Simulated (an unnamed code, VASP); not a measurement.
KCl: VASP beside the unnamed code

```
K Cl
1.0
     4.56442    0.00000    0.00000
    -2.28221    3.95290    0.00000
     0.00000    0.00000    7.55947
K Cl
2 2
Direct
  0.66667 0.33333 0.87195
  0.33333 0.66667 0.37195
  0.66667 0.33333 0.50305
  0.33333 0.66667 0.00305
```

Alike in both runs: task relaxation of cell and atoms; functional PBE; k mesh 6 × 6 × 4; occupations gaussian, width 0.02 eV; no spin polarisation.

|  | VASP | unnamed code |
| --- | --- | --- |
| version | VASP 6.6.1 | unnamed code |
| potentials or method | VASP PAW PBE potentials, release 64 (K_sv, Cl), cutoff 600 eV | scalar-relativistic, plane waves, PAW |
| valence electrons in the cell | 32 | 32 |

```csv
,VASP,unnamed code,unnamed code less VASP
"gap on the k mesh at the Fermi level, each at its own relaxed structure (eV)",4.70,4.71,+0.007
relaxed volume (Å³/atom),39.87,39.78,-0.091
relaxed cell length with the largest relative difference (Å),5.398,5.392,-0.0060
```

Noted on VASP's run: the volume moved by over 15 %.

Time and hardware:

|  | VASP | unnamed code |
| --- | --- | --- |
| wall time | not given | 86 s |
| run on | 1 core | 1 thread |
| processor | Intel Xeon Platinum 8488C (Sapphire Rapids) | AMD EPYC 7R43 (Zen 3) |
| launch command | `mpirun -np 1 vasp_std > vasp.out` | `dft run input.yaml --threads 1 --pin off --max-ram 2560MiB --backend cpu --events-out ev --progress --plain --runs-dir out` |

Each run was timed once on a host shared with other jobs, which can slow it. The unnamed code's time covers its whole relaxation, of 14 steps. The unnamed code was a development build.
